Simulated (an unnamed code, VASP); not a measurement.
MgO: VASP beside the unnamed code

```
CELL_PARAMETERS angstrom
4.16071 0.00000 0.00000
0.00000 -4.16071 0.00000
0.00000 0.00000 -4.16071
ATOMIC_POSITIONS crystal
Mg 0.96465 0.03535 0.00000
Mg 0.50000 0.50000 0.00000
Mg 0.50000 0.00000 0.50000
Mg 0.00000 0.50000 0.50000
O 0.50000 0.00000 0.00000
O 0.00000 0.50000 0.00000
O 0.00000 0.00000 0.50000
O 0.50000 0.50000 0.50000
```

Alike in both runs: task single point; functional LDA; k mesh 6 × 6 × 6; occupations gaussian, width 0.05 eV; no spin polarisation.

```csv
,VASP,unnamed code
version,VASP 6.6.1,unnamed code
potentials or method,"VASP PAW LDA potentials, release 64 (Mg, O), cutoff 520 eV","scalar-relativistic, plane waves, PAW"
valence electrons in the cell,32,64
```

|  | VASP | unnamed code | unnamed code less VASP |
| --- | --- | --- | --- |
| gap on the k mesh at the Fermi level (eV) | 5.02 | 5.02 | +0.004 |
| least direct gap on the mesh (eV) | 5.02 | 5.02 | +0.004 |
| pressure (GPa) | -0.4 | 1.4 | +1.80 |
| traceless stress, the component that is largest in VASP (GPa) | -1.37 | -1.33 | +0.046 |
| rms of the force components (eV/Å) | 0.542 | 0.528 | -0.0135 |

LDA's correlation is that of Perdew and Zunger in VASP and of Perdew and Wang (1992) in the unnamed code. Atom by atom the forces differ by 0.014 eV/Å (rms over components). VASP's potentials hold 32 valence electrons a cell and the unnamed code's 64, so a difference there can come from the potentials and not from the codes.

Time and hardware:

|  | VASP | unnamed code |
| --- | --- | --- |
| wall time | not given | 12 s |
| run on | 1 core | 2 threads |
| processor | Intel Xeon Platinum 8488C (Sapphire Rapids) | Arm Neoverse N1 |
| launch command | `mpirun -np 1 vasp_std > vasp.out` | `dft run input.yaml --threads 2 --pin off --max-ram 4096MiB --backend cpu --events-out ev --progress --plain --runs-dir out` |

Each time is that of a single run on a shared host, so it is rough. A run may also have computed things that aren't shown. The unnamed code was a development build.
